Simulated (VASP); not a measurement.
# GeSe in VASP: a series of runs, part 2 of 2

VASP 6.6.1.

### 3 Single point, PBE+D3(BJ)

This run uses another cell than the first one.

INCAR reads:

```
ALGO = Normal ; DIPOL = 0.5 0.5 0.500
EDIFF = 1E-6 ; ENCUT = 410
GGA = PE ; GGA_COMPAT = False
IDIPOL = 3 ; ISIF = 2
ISMEAR = 0 ; IVDW = 12
LASPH = True ; LCHARG = False
LDIPOL = True ; LREAL = False
LWAVE = False ; NBANDS = 28
NELM = 120 ; NELMDL = -8
PREC = Accurate ; SIGMA = 0.05
```

KPOINTS reads:

```
k-points
0
Gamma
  8 9 1
```

POSCAR reads:

```
GeSe
1.0
    4.1580000000      0.0000000000      0.0000000000
    0.0000000000      3.7296000000      0.0000000000
    0.0000000000      0.0000000000     22.7720001354
Ge Se
2 2
Direct
    0.0600000000      0.2500000000      0.5608642218
    0.5600000000      0.7500000000      0.4391357782
    0.5000000000      0.7500000000      0.5497979964
    0.0000000000      0.2500000000      0.4502020036
```

Potentials or basis: VASP PAW PBE potentials, release 64 (Ge_d, Se).

Run with:

```sh
cat potpaw_PBE.64/Ge_d/POTCAR potpaw_PBE.64/Se/POTCAR > POTCAR
mpirun -np 1 vasp_std > vasp.out
```

OUTCAR:

```text
EDIFF = 1E-6
   ENCUT = 410
   GGA = PE
   ISIF = 2
   ISMEAR = 0
   IVDW = 12
   LASPH = True
   LREAL = False
   NELM = 120
   NELMDL = -8
   PREC = Accurate
 IVDW          = 12

 ion  position               nearest neighbor table
   1  0.060  0.250  0.561-   4 2.53   3 2.62   3 2.62
   2  0.560  0.750  0.439-   3 2.53   4 2.62   4 2.62
   3  0.500  0.750  0.550-   2 2.53   1 2.62   1 2.62
   4  0.000  0.250  0.450-   1 2.53   2 2.62   2 2.62

  LATTYP: Found a simple orthorhombic cell.
 ALAT       =     3.7296000000
 B/A-ratio  =     1.1148648649
 C/A-ratio  =     6.1057486421

  Lattice vectors:

 A1 = (   0.0000000000,  -3.7296000000,   0.0000000000)
 A2 = (   4.1580000000,   0.0000000000,   0.0000000000)
 A3 = (   0.0000000000,   0.0000000000,  22.7720001354)

Analysis of symmetry for initial positions (statically):
=====================================================================
 Subroutine PRICEL returns:
 Original cell was already a primitive cell.

 Routine SETGRP: Setting up the symmetry group for a
 simple orthorhombic supercell.

 Subroutine GETGRP returns: Found  4 space group operations
 (whereof  1 operations were pure point group operations)
 out of a pool of  8 trial point group operations.

The static configuration has the point symmetry C_1 .
 The point group associated with its full space group is C_2v.

Analysis of symmetry for dynamics (positions and initial velocities):
=====================================================================
 Subroutine PRICEL returns:
 Original cell was already a primitive cell.

 Routine SETGRP: Setting up the symmetry group for a
 simple orthorhombic supercell.

 Subroutine GETGRP returns: Found  4 space group operations
 (whereof  1 operations were pure point group operations)
 out of a pool of  8 trial point group operations.

The dynamic configuration has the point symmetry C_1 .
 The point group associated with its full space group is C_2v.

 Subroutine INISYM returns: Found  4 space group operations
 (whereof  1 operations are pure point group operations),
 and found     1 'primitive' translations

----------------------------------------------------------------------------------------

                                     Primitive cell

  volume of cell :     353.1408

  direct lattice vectors                    reciprocal lattice vectors
     4.158000000  0.000000000  0.000000000     0.240500241  0.000000000  0.000000000
     0.000000000  3.729600000  0.000000000     0.000000000  0.268125268  0.000000000
     0.000000000  0.000000000 22.772000135     0.000000000  0.000000000  0.043913578

  length of vectors
     4.158000000  3.729600000 22.772000135     0.240500241  0.268125268  0.043913578

  position of ions in fractional coordinates (direct lattice)
     0.060000000  0.250000000  0.560864222
     0.560000000  0.750000000  0.439135778
     0.500000000  0.750000000  0.549797996
     0.000000000  0.250000000  0.450202004

  ion indices of the primitive-cell ions
   primitive index   ion index
                 1           1
                 2           2
                 3           3
                 4           4

[... 32 lines left out ...]
  0.500000  0.000000  0.000000      1.000000
  0.000000  0.111111  0.000000      2.000000
[... 16 lines left out ...]
  0.250000  0.444444  0.000000      4.000000
  0.375000  0.444444  0.000000      4.000000
   k-points           NKPTS =     25   k-points in BZ     NKDIM =     25   number of bands    NBANDS=     28
   number of dos      NEDOS =    301   number of ions     NIONS =      4
   total plane-waves  NPLWV = 117600
   dimension x,y,z NGX =    28 NGY =   28 NGZ =  150
   dimension x,y,z NGXF=    56 NGYF=   56 NGZF=  300
   ions per type =               2   2
   NGX,Y,Z   is equivalent  to a cutoff of  11.20, 12.48, 10.95 a.u.
   NGXF,Y,Z  is equivalent  to a cutoff of  22.39, 24.96, 21.90 a.u.
 SYSTEM =  unknown system
   PREC   = accura    normal or accurate (medium, high low for compatibility)
   ISTART =      0    job   : 0-new  1-cont  2-samecut
   ICHARG =      2    charge: 1-file 2-atom 10-const
   ISPIN  =      1    spin polarized calculation?
   LNONCOLLINEAR =      F non collinear calculations
   LSORBIT =      F    spin-orbit coupling
   LASPH  =      T    aspherical Exc in radial PAW
   ENCUT  =  410.0 eV  30.13 Ry    5.49 a.u.   6.86  6.16 37.60*2*pi/ulx,y,z
   NELM   =    120;   NELMIN=  2; NELMDL= -8     # of ELM steps
   EDIFF  = 0.1E-05   stopping-criterion for ELM
   LREAL  =      F    real-space projection
   EDIFFG = 0.1E-04   stopping-criterion for IOM
   NSW    =      0    number of steps for IOM
   IBRION =     -1    ionic relax: 0-MD 1-quasi-New 2-CG
   NFREE  =      0    steps in history (QN), initial steepest desc. (CG)
   ISIF   =      2    stress and relaxation
   ISYM   =      2    0-nonsym 1-usesym 2-fastsym
   POTIM  = 0.5000    time-step for ionic-motion
   TEBEG  =    0.0;   TEEND  =   0.0 temperature during run
   PSTRESS=    0.0 pullay stress
   NELECT =      40.0000    total number of electrons
   NUPDOWN=      -1.0000    fix difference up-down
   EMIN   =  10.00;   EMAX   =-10.00  energy-range for DOS
   EFERMI =   0.00;   METHOD = LEGACY
   ISMEAR =     0;   SIGMA  =   0.05  broadening in eV -4-tet -1-fermi 0-gaus
   EFERMI_NEDOS =   21; number of points for ismear=-14 and -15
   IALGO  =     38    algorithm
   IMIX   =      4    mixing-type and parameters
     AMIX     =   0.40;   BMIX     =  1.00
     AMIX_MAG =   1.60;   BMIX_MAG =  1.00
  volume/ion in A,a.u.               =      88.29       595.78
  Fermi-wavevector in a.u.,A,eV,Ry     =   0.792098  1.496848  8.536555  0.627419
  Thomas-Fermi vector in A             =   1.897769
   LORBIT       =      0    0 simple, 1 ext, 2 COOP (PROOUT), +10 PAW based schemes
   GGA     = PE    functional components
   LHFCALC =     F    Hartree Fock is set to
   AEXX    =    0.0000 exact exchange contribution
   IVDW    =    12    specifies the selected vdW correction
   LEPSILON=     F    determine dielectric tensor
   LRPA    =     F    only Hartree local field effects (RPA)
 non-spin polarized calculation
 Gauss-broadening in eV      SIGMA  =   0.05
  energy-cutoff  :      410.00
  volume of cell :      353.14
 maximum number of plane-waves:      6700
 NGX is ok and might be reduce to    28
   NGX = 13   NGY = 13   NGZ = 75

 dipolmoment           0.000000      0.000000      0.000000 electrons x Angstroem

 number of electron      39.9999967 magnetization

 dipolmoment           0.000000      0.000000     -0.000000 electrons x Angstroem

 Free energy of the ion-electron system (eV)
  ---------------------------------------------------
  ext. energy  EPLUGINS =         0.00000000
  ---------------------------------------------------
  free energy    TOTEN  =       -16.55772076 eV

  energy without entropy =      -16.55772076  energy(sigma->0) =      -16.55772076

 E-fermi :  -1.4425     XC(G=0):  -3.0285

 val. band max:       -1.7207216824   @ k =   0.3750   0.0000   0.0000
 cond. band min:      -1.2295730956   @ k =   0.0000   0.0000   0.0000
 fundamental gap:      0.4911485868
 Fermi energy:        -1.4424548805

 k-point     1 :       0.0000    0.0000    0.0000
  band No.  band energies     occupation
      1     -26.5513      2.00000
      2     -26.5487      2.00000
      3     -26.5482      2.00000
      4     -26.5471      2.00000
      5     -26.5265      2.00000
      6     -26.5177      2.00000
[... 733 lines left out ...]
     27       4.7798      0.00000
     28       5.2539      0.00000

 [... further k-points ...]

------------------------ aborting loop because EDIFF is reached ----------------------------------------

 vacuum level on the upper side and lower side of the slab       (xc-potential included)        -0.149        -0.149

 Edisp (eV)   -0.94916

 E8    (eV) :    -0.4316

  FORCE on cell =-STRESS in cart. coord.  units (eV):
  Direction    XX          YY          ZZ          XY          YZ          ZX
  --------------------------------------------------------------------------------------
  -------------------------------------------------------------------------------------
  Total       2.48760     4.25089     0.07639     0.00000     0.00000     0.00000
  in kB      11.28610    19.28603     0.34656     0.00000     0.00000     0.00000
  external pressure =       10.31 kB  Pullay stress =        0.00 kB

 VOLUME and BASIS-vectors are now :
 -----------------------------------------------------------------------------
  energy-cutoff  :      410.00
  volume of cell :      353.14
      direct lattice vectors                 reciprocal lattice vectors
     4.158000000  0.000000000  0.000000000     0.240500241  0.000000000  0.000000000
     0.000000000  3.729600000  0.000000000     0.000000000  0.268125268  0.000000000
     0.000000000  0.000000000 22.772000135     0.000000000  0.000000000  0.043913578

 POSITION                                       TOTAL-FORCE (eV/Angst)
 -----------------------------------------------------------------------------------
      0.24948      0.93240     12.77200         0.212907     -0.000000     -0.068360
      2.32848      2.79720     10.00000         0.212907     -0.000000      0.068360
      2.07900      2.79720     12.52000        -0.212907      0.000000      0.173150
      0.00000      0.93240     10.25200        -0.212907      0.000000     -0.173150
 -----------------------------------------------------------------------------------
    total drift:                               -0.004765     -0.000000      0.000042

  FREE ENERGIE OF THE ION-ELECTRON SYSTEM (eV)
  ---------------------------------------------------
  free  energy   TOTEN  =       -17.5068804434 eV

  energy  without entropy=      -17.5068804434  energy(sigma->0) =      -17.50688044

 vacuum level on the upper side and lower side of the slab         2.125         2.125
```

OSZICAR:

```text
N       E                     dE             d eps       ncg     rms          rms(c)
DAV:   1     0.291760857203E+03    0.29176E+03   -0.16821E+04  1612   0.139E+03
DAV:   2     0.290757249622E+02   -0.26269E+03   -0.25542E+03  1692   0.308E+02
DAV:   3    -0.151767949994E+02   -0.44253E+02   -0.43553E+02  2108   0.134E+02
[... 16 lines left out ...]
DAV:  20    -0.165576874085E+02   -0.18042E-04   -0.47617E-07  1364   0.308E-03    0.852E-04
DAV:  21    -0.165577161693E+02   -0.28761E-04   -0.18963E-06  1328   0.355E-03    0.331E-04
DAV:  22    -0.165577177199E+02   -0.15506E-05   -0.36024E-08  1356   0.986E-04    0.175E-04
DAV:  23    -0.165577203849E+02   -0.26650E-05   -0.11642E-07  1120   0.965E-04    0.541E-05
DAV:  24    -0.165577207557E+02   -0.37081E-06   -0.11864E-08  1292   0.497E-04
   1 F= -.17506880E+02 E0= -.17506880E+02  d E =-.525301E-11
```

stdout:

```text
POSCAR found type information on POSCAR GeSe
 POSCAR found :  2 types and       4 ions
 scaLAPACK will be used
 LDA part: xc-table for (Slater+PW92), standard interpolation
 POSCAR, INCAR and KPOINTS ok, starting setup
 FFT: planning ... GRIDC
 FFT: planning ... GRID_SOFT
 FFT: planning ... GRID
 WAVECAR not read
 entering main loop
```

Run time: 9.6 min. Hardware: 1 thread of Intel Xeon 8259CL, shared host; peak memory 0.43 GiB.

What came out:

| Quantity | Value |
| --- | --- |
| Free energy | -17.5069 eV |
| Largest force | 0.274 eV/Å |
| Band gap on the k mesh | 0.49 eV (least direct gap 0.85 eV) |
| Dispersion energy per atom | -0.237 eV |

Forces on the atoms (eV/Å):
```
Ge   0.213  0.000 -0.068
Ge   0.213  0.000  0.068
Se  -0.213  0.000  0.173
Se  -0.213  0.000 -0.173
```

Levels at points of the mesh, in eV from the valence-band top:
| k point | band 17 | band 18 | band 19 | band 20 | band 21 | band 22 | band 23 | band 24 |
| --- | --- | --- | --- | --- | --- | --- | --- | --- |
| (0.00, 0.00, 0.00) | -3.33 | -2.59 | -1.74 | -0.36 | 0.49 | 3.00 | 3.37 | 3.88 |
| (0.50, 0.00, 0.00) | -1.83 | -1.83 | -0.56 | -0.56 | 1.84 | 1.84 | 2.17 | 2.17 |

### 4 Single point, PBE+D3(BJ)

This run uses another cell than the first one.

INCAR reads:

```
SYSTEM = GeSe
PREC = Accurate ; ENCUT = 410
EDIFF = 1E-6 ; ISMEAR = 0
SIGMA = 0.05 ; LREAL = .FALSE.
LASPH = .TRUE. ; NELM = 120
ALGO = Normal ; ISIF = 2
LWAVE = .FALSE. ; LCHARG = .TRUE.
LDIPOL = .TRUE. ; IDIPOL = 3
DIPOL = 0.5 0.5 0.500 ; GGA = PE
IVDW = 12 ; LELF = .TRUE.
LVHAR = .TRUE. ; LVACPOTAV = .TRUE.
NBANDS = 28 ; GGA_COMPAT = .FALSE.
NELMDL = -8
```

KPOINTS reads:

```
Automatic mesh
0
G
  8 9 1
  0 0 0
```

POSCAR reads:

```
GeSe
1.0
    4.2468307315      0.0000000000      0.0000000000
    0.0000000000      3.9557685445      0.0000000000
    0.0000000000      0.0000000000     22.7720001354
Ge Se
2 2
Direct
    0.0712845927      0.2500000000      0.5532472392
    0.5712891113      0.7500000000      0.4467541631
    0.4887151208      0.7500000000      0.5569857479
   -0.0112888248      0.2500000000      0.4430128498
```

Run with:

```sh
cat potpaw_PBE.64/Ge_d/POTCAR potpaw_PBE.64/Se/POTCAR > POTCAR
mpirun -np 1 vasp_std > vasp.out
```

Run time: 9.1 min. Hardware: 1 thread of Intel Xeon 8259CL, shared host; peak memory 0.44 GiB.

The run converged. Its results:

- Free energy: -17.7737 eV
- Largest force: 0.013 eV/Å
- Band gap on the k mesh: 1.17 eV (least direct gap 1.19 eV)
- Dispersion energy per atom: -0.236 eV

Forces on the atoms (eV/Å):
```
Ge  -0.005  0.000  0.012
Ge  -0.005  0.000 -0.012
Se   0.005  0.000  0.011
Se   0.005  0.000 -0.011
```

Levels at points of the mesh, in eV from the valence-band top:
```
           k point  band 16  band 17  band 18  band 19  band 20  band 21  band 22  band 23  band 24  band 25
(0.00, 0.00, 0.00)    -3.52    -3.27    -1.91    -1.87    -0.78     1.55     2.80     3.48     4.05     4.11
(0.50, 0.00, 0.00)    -2.80    -1.98    -1.98    -0.45    -0.45     1.58     1.58     2.22     2.22     2.81
```

### 5 The runs side by side

| cell | k mesh | gap on the mesh (eV) | largest force (eV/Å) |
| --- | --- | --- | --- |
| a = 4.247, b = 3.956, c = 22.595 Å, 4 atoms, atomic positions A | 6 × 7 × 1 | 1.30 | 0.02 |
| a = 4.158, b = 3.730, c = 22.772 Å, 4 atoms, atomic positions B | 8 × 9 × 1 | 0.49 | 0.27 |
| a = 4.247, b = 3.956, c = 22.772 Å, 4 atoms, atomic positions A | 8 × 9 × 1 | 1.17 | 0.01 |

Alike in all rows: task single point; level PBE+D3(BJ); potentials or basis VASP PAW PBE potentials, release 64 (Ge_d, Se); no spin polarisation; cutoff (eV) 410; smearing gaussian 0.05 eV.

Absolute energies hang on the potentials; compare differences alone.
